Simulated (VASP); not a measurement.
# Hf (Fm-3m) in VASP: notebook, part 2 of 2

VASP 6.6.1. The steps go on from the part before.

## Step 3: Single point, PBE (volume scaled by 1.025)

Input file INCAR:

```
SYSTEM = Hf
PREC     = Accurate       ! precision mode
ENCUT    = 520            ! plane-wave cutoff, eV
EDIFF    = 1E-6           ! SCF threshold, eV
ISMEAR   = -1             ! smearing method
SIGMA    = 0.05           ! smearing width, eV
LREAL    = .FALSE.        ! projectors in reciprocal space
LASPH    = .TRUE.         ! aspherical terms in the spheres
NELM     = 100            ! most SCF steps
ALGO     = Normal         ! electronic algorithm
ISIF     = 2              ! what is computed and relaxed
LWAVE    = .FALSE.        ! write WAVECAR
LCHARG   = .TRUE.         ! write CHGCAR
GGA      = PE             ! functional
LELF     = .TRUE.         ! ELF
LVHAR    = .TRUE.       
NBANDS   = 11             ! bands
```

Input file KPOINTS:

```
regular mesh
0
G
  13 13 13
  0 0 0
```

Input file POSCAR:

```
Hf
1.0
    0.0000000000      2.2609347884      2.2609347884
    2.2609347884      0.0000000000      2.2609347884
    2.2609347884      2.2609347884      0.0000000000
Hf
1
Direct
    0.0000000000      0.0000000000      0.0000000000
```

Potentials or basis: VASP PAW PBE potentials, release 64 (Hf_pv).

Launch:

```bash
$ cat potpaw_PBE.64/Hf_pv/POTCAR > POTCAR
$ mpirun -np 1 vasp_std > vasp.out
```

OUTCAR:

```text
SYSTEM = Hf
   PREC = Accurate
   ENCUT = 520
   EDIFF = 1E-6
   ISMEAR = -1
   LREAL = .FALSE.
   LASPH = .TRUE.
   NELM = 100
   ISIF = 2
   GGA = PE

 ion  position               nearest neighbor table
   1  0.000  0.000  0.000-

  LATTYP: Found a face centered cubic cell.
 ALAT       =     4.5218695768

  Lattice vectors:

 A1 = (   0.0000000000,   2.2609347884,   2.2609347884)
 A2 = (   2.2609347884,   0.0000000000,   2.2609347884)
 A3 = (   2.2609347884,   2.2609347884,   0.0000000000)

Analysis of symmetry for initial positions (statically):
=====================================================================
 Subroutine PRICEL returns:
 Original cell was already a primitive cell.

 Routine SETGRP: Setting up the symmetry group for a
 face centered cubic supercell.

 Subroutine GETGRP returns: Found 48 space group operations
[... 9 lines left out ...]

 Routine SETGRP: Setting up the symmetry group for a
 face centered cubic supercell.

 Subroutine GETGRP returns: Found 48 space group operations
[... 11 lines left out ...]
                                     Primitive cell

  volume of cell :      23.1150

  direct lattice vectors                    reciprocal lattice vectors
     0.000000000  2.260934788  2.260934788    -0.221147466  0.221147466  0.221147466
     2.260934788  0.000000000  2.260934788     0.221147466 -0.221147466  0.221147466
     2.260934788  2.260934788  0.000000000     0.221147466  0.221147466 -0.221147466

  length of vectors
     3.197444641  3.197444641  3.197444641     0.383038648  0.383038648  0.383038648

  position of ions in fractional coordinates (direct lattice)
     0.000000000  0.000000000  0.000000000

  ion indices of the primitive-cell ions
   primitive index   ion index
                 1           1

----------------------------------------------------------------------------------------

 KPOINTS: regular mesh

Automatic generation of k-mesh.
 Grid dimensions read from file:
 generate k-points for:   13   13   13

[... 80 lines left out ...]
   IALGO  =     38    algorithm
   IMIX   =      4    mixing-type and parameters
     AMIX     =   0.40;   BMIX     =  1.00
     AMIX_MAG =   1.60;   BMIX_MAG =  1.00
  volume/ion in A,a.u.               =      23.12       155.99
  Fermi-wavevector in a.u.,A,eV,Ry     =   1.238160  2.339783 20.858281  1.533040
  Thomas-Fermi vector in A             =   2.372697
   LORBIT       =      0    0 simple, 1 ext, 2 COOP (PROOUT), +10 PAW based schemes
   GGA     = PE    functional components
   LHFCALC =     F    Hartree Fock is set to
   AEXX    =    0.0000 exact exchange contribution
   IVDW    =     0    specifies the selected vdW correction
   LEPSILON=     F    determine dielectric tensor
   LRPA    =     F    only Hartree local field effects (RPA)
 non-spin polarized calculation
  energy-cutoff  :      520.00
  volume of cell :       23.12
 maximum number of plane-waves:       632
   NGX = 11   NGY = 11   NGZ = 11

 number of electron      10.0000000 magnetization

 Free energy of the ion-electron system (eV)
  ---------------------------------------------------
  ext. energy  EPLUGINS =         0.00000000
  ---------------------------------------------------
  free energy    TOTEN  =        -9.85359273 eV

  energy without entropy =       -9.84076375  energy(sigma->0) =       -9.84717824

 E-fermi :   4.5069     XC(G=0): -11.1381

 val. band max:        4.4912149581   @ k =   0.3077   0.0000   0.0000
 cond. band min:       4.5305953234   @ k =  -0.3846   0.3077   0.1538
 fundamental gap:      0.0393803654
 Fermi energy:         4.5068660650

 k-point     1 :       0.0000    0.0000    0.0000
  band No.  band energies     occupation
      1     -25.6175      2.00000
      2     -25.6175      2.00000
      3     -25.6175      2.00000
      4      -2.5812      2.00000
      5       5.9048      0.00000
      6       5.9048      0.00000
      7       5.9048      0.00000
      8       8.5790      0.00000
      9       8.5790      0.00000
     10      15.7235      0.00000
     11      17.4689      0.00000
[... 309 lines left out ...]
 k-point    24 :       0.4615    0.1538    0.0000
  band No.  band energies     occupation
      1     -26.2517      2.00000
      2     -25.7953      2.00000
      3     -25.7527      2.00000
      4       1.4155      2.00000
      5       4.0485      1.99979
      6       5.1815      0.00000
      7       6.4599      0.00000
      8      10.2965      0.00000
      9      10.6816      0.00000
     10      13.6745      0.00000
     11      17.2407      0.00000

 [... further k-points ...]
[... 5 lines left out ...]
  --------------------------------------------------------------------------------------
  -------------------------------------------------------------------------------------
  Total       -0.4098016     -0.4098016     -0.4098016     -0.0000000      0.0000000      0.0000000
  in kB      -28.4046930    -28.4046930    -28.4046930     -0.0000000      0.0000000      0.0000000
  external PRESSURE =     -28.4046930 kB  Pullay stress =       0.0000000 kB

 VOLUME and BASIS-vectors are now :
 -----------------------------------------------------------------------------
  energy-cutoff  :      520.00
  volume of cell :       23.12
      direct lattice vectors                 reciprocal lattice vectors
     0.000000000  2.260934788  2.260934788    -0.221147466  0.221147466  0.221147466
     2.260934788  0.000000000  2.260934788     0.221147466 -0.221147466  0.221147466
     2.260934788  2.260934788  0.000000000     0.221147466  0.221147466 -0.221147466

 POSITION                                       TOTAL-FORCE (eV/Angst)
 -----------------------------------------------------------------------------------
      0.00000      0.00000      0.00000         0.000000      0.000000      0.000000
 -----------------------------------------------------------------------------------
    total drift:                                0.000000      0.000000      0.000000

  FREE ENERGIE OF THE ION-ELECTRON SYSTEM (eV)
  ---------------------------------------------------
  free  energy   TOTEN  =        -9.8535927252 eV

  energy  without entropy=       -9.8407637490  energy(sigma->0) =       -9.84717824
```

OSZICAR:

```text
N       E                     dE             d eps       ncg     rms          rms(c)
DAV:   1     0.129398302479E+02    0.12940E+02   -0.56465E+03  1856   0.834E+02
DAV:   2    -0.975377534495E+01   -0.22694E+02   -0.21843E+02  2371   0.153E+02
DAV:   3    -0.102099224427E+02   -0.45615E+00   -0.45266E+00  2384   0.149E+01
DAV:   4    -0.102115900080E+02   -0.16676E-02   -0.16674E-02  2126   0.109E+00
DAV:   5    -0.102115995229E+02   -0.95149E-05   -0.95141E-05  2341   0.715E-02    0.453E+01
DAV:   6    -0.994464174642E+01    0.26696E+00   -0.22665E-01  2040   0.356E+00    0.267E+01
DAV:   7    -0.985804483996E+01    0.86597E-01   -0.33429E-01  2121   0.419E+00    0.131E+00
DAV:   8    -0.985356069800E+01    0.44841E-02   -0.22503E-02  2073   0.109E+00    0.133E-01
DAV:   9    -0.985359189133E+01   -0.31193E-04   -0.42921E-04  2219   0.158E-01    0.615E-02
DAV:  10    -0.985359356559E+01   -0.16743E-05   -0.35656E-05  2151   0.463E-02    0.541E-02
DAV:  11    -0.985359272524E+01    0.84035E-06   -0.52096E-06  2142   0.171E-02
   1 F= -.98535927E+01 E0= -.98471782E+01  d E =-.128290E-01
```

stdout:

```text
POSCAR found type information on POSCAR Hf
 POSCAR found :  1 types and       1 ions
 scaLAPACK will be used
 LDA part: xc-table for (Slater+PW92), standard interpolation
 POSCAR, INCAR and KPOINTS ok, starting setup
 FFT: planning ... GRIDC
 FFT: planning ... GRID_SOFT
 FFT: planning ... GRID
 WAVECAR not read
 entering main loop
```

Wall time 9.1 s (1 thread of Intel Xeon Platinum 8488C (Sapphire Rapids), shared host); peak memory 0.15 GiB.

What came out:

- Free energy: -9.8536 eV
- Pressure: -2.8 GPa
- Band gap on the k mesh: zero (band 5 reaches 5.90 eV, above the bottom of band 6 at 3.99 eV)

Caveat: spin-orbit coupling is left out, which moves the levels of the heavy elements.
